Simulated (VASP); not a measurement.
B16CN16O: single point with LDA

System: B16CN16O, a slab with vacuum.

```
B N C O
1.0
    10.04000    0.00000    0.00000
    -5.02000    8.69490    0.00000
     0.00000    0.00000   12.00000
B N C O
16 16 1 1
Direct
  0.99504 0.00047 0.07905
  0.99506 0.25044 0.07901
  0.99502 0.50045 0.07900
  0.99500 0.75046 0.07901
  0.24493 0.00044 0.07851
  0.24508 0.25047 0.07879
  0.24504 0.50043 0.07884
  0.24500 0.75042 0.07866
  0.49502 0.00034 0.07809
  0.49491 0.25054 0.07879
  0.49500 0.50041 0.07881
  0.49505 0.75041 0.07875
  0.74507 0.00043 0.07895
  0.74506 0.25045 0.07883
  0.74500 0.50050 0.07918
  0.74504 0.75046 0.07905
  0.16171 0.08378 0.07890
  0.16170 0.33378 0.07889
  0.16168 0.58378 0.07886
  0.16168 0.83378 0.07878
  0.41169 0.08371 0.07796
  0.41168 0.33381 0.07824
  0.41170 0.58378 0.07878
  0.41169 0.83376 0.07842
  0.66166 0.08379 0.07870
  0.66167 0.33375 0.07909
  0.66170 0.58379 0.07906
  0.66170 0.83379 0.07889
  0.91170 0.08379 0.07903
  0.91168 0.33378 0.07900
  0.91167 0.58378 0.07912
  0.91170 0.83379 0.07904
  0.51242 0.20022 0.31409
  0.55859 0.12392 0.34215
```

* Program: VASP 6.6.1
* Task: single point
* Functional: LDA
* Potentials or basis: VASP PAW LDA potentials, release 64 (B, N, C, O)
* Cutoff: 520 eV
* k mesh: 1 × 1 × 1
* Occupations: fermi-dirac, width 0.05 eV
* Spin: no spin polarisation
* Dipole correction: no
* Further INCAR settings: LREAL = Auto; ALGO = Normal; EDIFF = 1e-06; NBANDS = 92; NELMDL = -8

```
Largest force          : 1.164 eV/Å
Band gap on the k mesh : 4.76 eV
```

Forces on the atoms (eV/Å):
```
B   -0.001 -0.005  0.000
B    0.003  0.004  0.000
B    0.001  0.002  0.002
B    0.002 -0.005  0.001
B    0.007 -0.010  0.000
B    0.014  0.018 -0.003
B    0.004  0.004  0.001
B    0.005 -0.002  0.002
B    0.004 -0.005  0.003
B   -0.015  0.010  0.003
B   -0.001 -0.012  0.004
B   -0.001 -0.006  0.000
B   -0.004 -0.007  0.000
B    0.000  0.000 -0.005
B    0.002  0.006  0.004
B   -0.003 -0.008  0.001
N   -0.005 -0.004  0.001
N   -0.005 -0.005  0.001
N   -0.002  0.001 -0.002
N   -0.004  0.004 -0.003
N   -0.008  0.003  0.006
N   -0.009 -0.004 -0.011
N   -0.003  0.003  0.001
N   -0.003  0.003  0.001
N    0.002  0.001  0.003
N    0.013 -0.004 -0.011
N    0.003  0.004  0.000
N    0.002  0.005  0.000
N    0.001  0.000  0.001
N   -0.001 -0.001  0.001
N   -0.001 -0.001  0.000
N    0.001  0.006  0.001
C   -0.874  0.685 -0.348
O    0.878 -0.678  0.345
```

Levels at points of the mesh, in eV from the valence-band top:
```csv
k point,band 66,band 67,band 68,band 69,band 70,band 71,band 72,band 73
"(0.00, 0.00, 0.00)",-0.20,-0.01,-0.01,0.00,4.76,4.80,5.55,5.57
```

Wall time 9.3 min on 1 thread of Intel Xeon 8481C (shared host), peak memory 0.75 GiB.

Caveat: the k points lie up to 0.72 Å⁻¹ apart; there is no dipole correction, which matters where the two faces differ.
